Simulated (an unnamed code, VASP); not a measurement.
Two plane-wave programs on Ga2SnO2

```xyz
5
Lattice="3.1009 0.0000 0.0000 -1.5505 2.6855 0.0000 0.0000 0.0000 9.0063" Properties=species:S:1:pos:R:3 pbc="T T T"
Ga    0.0000    0.0000    0.0107
Ga    1.5505    0.8952    2.9127
Sn    0.0000    1.7903    5.4350
O     1.5505    0.8952    8.1559
O     0.0000    1.7903    1.2280
```

Alike in both runs: functional PBE; k mesh 4 × 4 × 2; occupations gaussian, width 0.15 eV; no spin polarisation.

The unnamed code relaxed the structure, and its values are those at the end. VASP's run is a single point on that final structure, the one shown.

```csv
,VASP,unnamed code
version,VASP 6.6.1,unnamed code
potentials or method,"VASP PAW PBE potentials, release 64 (Ga_d, Sn_d, O)","scalar-relativistic, plane waves, PAW"
plane-wave cutoff (eV),520,420
valence electrons in the cell,52,52
```

The unnamed code gave:

```
gap on the k mesh at the Fermi level (eV) : none
pressure (GPa)                            : -0.7
rms of the force components (eV/Å)        : 0.015
```

**Question.** Which values does VASP return?

**Answer.** gap on the k mesh at the Fermi level (eV): none; pressure (GPa): -0.3; rms of the force components (eV/Å): 0.014.

A gap of «none» marks a metal or a gap that the smearing closes. With one functional, cell and mesh, what is left measures potentials, basis and numerics.

The k mesh is coarse, so the values compare programs but aren't converged.

How long it took:

|  | unnamed code | VASP |
| --- | --- | --- |
| wall time | 31 s | not given |
| run on | 1 thread | 1 core |
| processor | Intel Xeon Platinum 8259CL (Skylake/Cascade Lake) | Intel Xeon 8259CL |
| launch command | `dft run input.yaml --threads 1 --pin off --max-ram 2560MiB --backend cpu --events-out ev --progress --plain --runs-dir out` | `mpirun -np 1 vasp_std > vasp.out` |

Each time is that of a single run on a shared host, so it is rough. The unnamed code's time covers its whole relaxation, of 12 steps. The unnamed code was a development build.
